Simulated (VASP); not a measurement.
A run of VASP 6.6.1:

INCAR

```
SYSTEM = RuF2
  PREC = Accurate
  ENCUT = 520
  EDIFF = 1E-6
  ISMEAR = -1
  SIGMA = 0.02
  LREAL = .FALSE.
  LASPH = .TRUE.
  NELM = 80
  ALGO = Normal
  ISIF = 2
  LWAVE = .FALSE.
  LCHARG = .FALSE.
  LDIPOL = .TRUE.
  IDIPOL = 3
  DIPOL = 0.5 0.5 0.317
  GGA = PS
  NBANDS = 21
```

The input KPOINTS:

```
Automatic mesh
0
G
  12 12 1
  0 0 0
```

File POSCAR:

```
RuF2
1.0
    3.2059058953      0.0000000000      0.0000000000
   -1.6029529477      2.7763959474      0.0000000000
    0.0000000000      0.0000000000     28.4175832864
Ru F
1 2
Direct
    0.0000000000      0.0000000000      0.3167053267
    0.3333333333      0.6666666667      0.3509683581
    0.6666666667      0.3333333333      0.2824422954
```

Potentials or basis: VASP PAW PBE potentials, release 64 (Ru_pv, F).

The run is started by

```console
$ cat potpaw_PBE.64/Ru_pv/POTCAR potpaw_PBE.64/F/POTCAR > POTCAR
$ mpirun -np 1 vasp_std > vasp.out
```

Hardware: 1 thread of Oxide Virtual Turin-like Processor, with other jobs on the host.

Task: How long does it take, and how much memory?

Result: Run time: 4.4 min on 1 thread of Oxide Virtual Turin-like Processor (shared host), peak memory 0.34 GiB. Counts: scf iterations 23, k points 19.
